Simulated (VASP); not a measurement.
NaLaMnMoO6:

```xyz
10
Lattice="0.0000 3.8626 3.8626 3.8626 0.0000 3.8626 3.8626 3.8626 0.0000" Properties=species:S:1:pos:R:3 pbc="T T T"
Na    1.9313    1.9313    1.9313
La    5.7939    5.7939    5.7939
Mn    3.8626    3.8626    3.8626
Mo    0.0000    0.0000    0.0000
O     1.9574    3.8626    3.8626
O     3.8626    3.8626    1.9574
O     3.8626    1.9574    3.8626
O     3.8626    5.7678    3.8626
O     3.8626    3.8626    5.7678
O     5.7678    3.8626    3.8626
```

Base run:

* Program: VASP 6.6.1
* Functional: r2SCAN
* Potentials or basis: VASP PAW PBE potentials, release 64 (Na_pv, La, Mn_pv, Mo_sv, O)
* Cutoff: 520 eV
* k mesh: 6 × 6 × 6
* Occupations: fermi-dirac, width 0.05 eV
* Spin: collinear spin, ferromagnetic start
* Starting moments: [0.0, 0.0, 4.0, 1.0, 0.0, 0.0, 0.0, 0.0, 0.0, 0.0] μB

Its results: pressure -2.0 GPa; net moment -1.37 μB per cell; site moments Na -0.00; La +0.04; Mn -2.45; Mo +1.05; O -0.01 μB; largest force 0.228 eV/Å.

Task: The run is repeated on the same cell with these changes: functional from r2SCAN to RPBE. What comes out?

Result: Pressure 4.9 GPa; net moment -1.18 μB per cell; site moments Na -0.00; La +0.04; Mn -2.01; Mo +0.81; O -0.01 μB; largest force 0.048 eV/Å.

Caveats: the PAW data sets were made with another functional, which shifts forces and pressure a little; a cell with one magnetic atom can't hold antiferromagnetic order, which such compounds often take; the cell stands under pressure (at least some runs).

Wall times with 10 atoms in the input: r2SCAN single point, 9.8 min on 2 MPI ranks of Intel Xeon 6975P-C (Granite Rapids); RPBE single point, 10 min on one MPI rank of Intel Xeon 8481C. Launch command of the longer: `mpirun -np 1 vasp_std > vasp.out`. Each time covers all that its run computed. The hosts were shared with other jobs.
